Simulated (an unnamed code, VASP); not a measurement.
**Two plane-wave programs on Sn**

The input INCAR:

```
PREC = Accurate ; ENCUT = 520
EDIFF = 1E-6 ; ISMEAR = 0
SIGMA = 0.15 ; LREAL = F
LASPH = T ; NELM = 60
ALGO = Fast ; ISIF = 2
LWAVE = F ; LCHARG = F
GGA = PS ; NBANDS = 21
```

The input KPOINTS:

```
regular mesh
0
Gamma
  16 16 16
```

Contents of POSCAR:

```
Sn
1.0
   -2.9301448179      2.9401404553      1.5809261111
    2.9501360927     -2.9401404553      1.6176778667
    2.9301448179      2.9401404553     -1.5809261111
Sn
2
Direct
    0.7500000000      0.2500000000      0.5000000000
    0.0000000000      0.0000000000      0.0000000000
```

Input for the unnamed code:

```yaml
crystal:
  lattice:
    - [-2.9301448179, 2.9401404553, 1.5809261111]
    - [2.9501360927, -2.9401404553, 1.6176778667]
    - [2.9301448179, 2.9401404553, -1.5809261111]
  atoms:
    - { symbol: Sn, position: [0.75, 0.25, 0.5] }
    - { symbol: Sn, position: [0.0, 0.0, 0.0] }
basis:
  ecutwfc: 420
kpoints:
  mp_grid: { grid: [16, 16, 16] }
hamiltonian:
  xc: pbesol
scf:
  occupations: { method: gaussian, width: 0.15 }
output:
  forces: true
  stress: true
  eigenvalues: true
```

Change from the starting cell: strain +0.0125 x Voigt [0, 0, 0, 0, 1, 0], atoms carried along.

Alike in both runs: task single point; functional PBEsol; k mesh 16 × 16 × 16; occupations gaussian, width 0.15 eV; no spin polarisation.

|  | VASP | unnamed code |
| --- | --- | --- |
| version | VASP 6.6.1 | unnamed code |
| potentials or method | VASP PAW PBE potentials, release 64 (Sn_d) | scalar-relativistic, plane waves, PAW |
| plane-wave cutoff (eV) | 520 | 420 |
| valence electrons in the cell | 28 | 28 |

|  | VASP | unnamed code | unnamed code less VASP |
| --- | --- | --- | --- |
| gap on the k mesh at the Fermi level (eV) | none | none | - |
| pressure (GPa) | -1.5 | -1.5 | +0.05 |
| traceless stress, the component that is largest in VASP (GPa) | -0.38 | -0.37 | +0.009 |
| rms of the force components (eV/Å) | 0.013 | 0.013 | 0.0000 |

VASP's potentials were made for PBE, not for PBEsol. Atom by atom the forces differ by 0.000 eV/Å (rms over components). A gap of «none» marks a metal or a gap that the smearing closes.

Cost of the runs:

- unnamed code: 50 s of wall time on 1 thread of an Intel Xeon at 2.7 GHz, started by `dft run input.yaml --threads 1 --pin off --max-ram 2560MiB --backend cpu --events-out ev --progress --plain --runs-dir out`.

Each run was timed once on a shared host, so it is rough. A run may also have computed things that aren't shown. The unnamed code was a development build.
